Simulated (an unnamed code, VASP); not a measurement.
## One calculation of MgSe, two programs

```
CELL_PARAMETERS angstrom
0.00000 2.93563 2.93563
2.93563 0.00000 2.93563
2.93563 2.93563 0.00000
ATOMIC_POSITIONS crystal
Mg 0.00000 0.00000 0.00000
Se 0.25000 0.25000 0.25000
```

Alike in both runs: functional LDA; k mesh 8 × 8 × 8; occupations gaussian, width 0.02 eV; no spin polarisation.

The unnamed code relaxed the structure, and its values are those at the end. VASP's run is a single point on that final structure, the one shown.

|  | VASP | unnamed code |
| --- | --- | --- |
| version | VASP 6.6.1 | unnamed code |
| potentials or method | VASP PAW LDA potentials, release 64 (Mg, Se), cutoff 600 eV | scalar-relativistic, plane waves, PAW |
| valence electrons in the cell | 8 | 26 |

The unnamed code gave:

```
gap on the k mesh at the Fermi level (eV) : 2.55
least direct gap on the mesh (eV)         : 2.55
pressure (GPa)                            : 0.0
```

Problem. What did VASP give for the same quantities?

Solution. gap on the k mesh at the Fermi level (eV): 2.57; least direct gap on the mesh (eV): 2.57; pressure (GPa): -0.2.

LDA's correlation is that of Perdew and Zunger in VASP and of Perdew and Wang (1992) in the unnamed code. VASP's potentials hold 8 valence electrons a cell and the unnamed code's 26, so a difference there can come from the potentials and not from the codes.

How long it took:

- unnamed code: 4.7 s of wall time on 4 threads of an Intel Xeon Platinum 8375C (Ice Lake), started by `dft run input.yaml --threads 4 --pin off --max-ram 10240MiB --backend cpu --events-out ev --progress --plain --runs-dir out`.

Each time is that of a single run on a shared host, so it is rough. The unnamed code's time covers its whole relaxation, of 4 steps. The unnamed code was a development build.
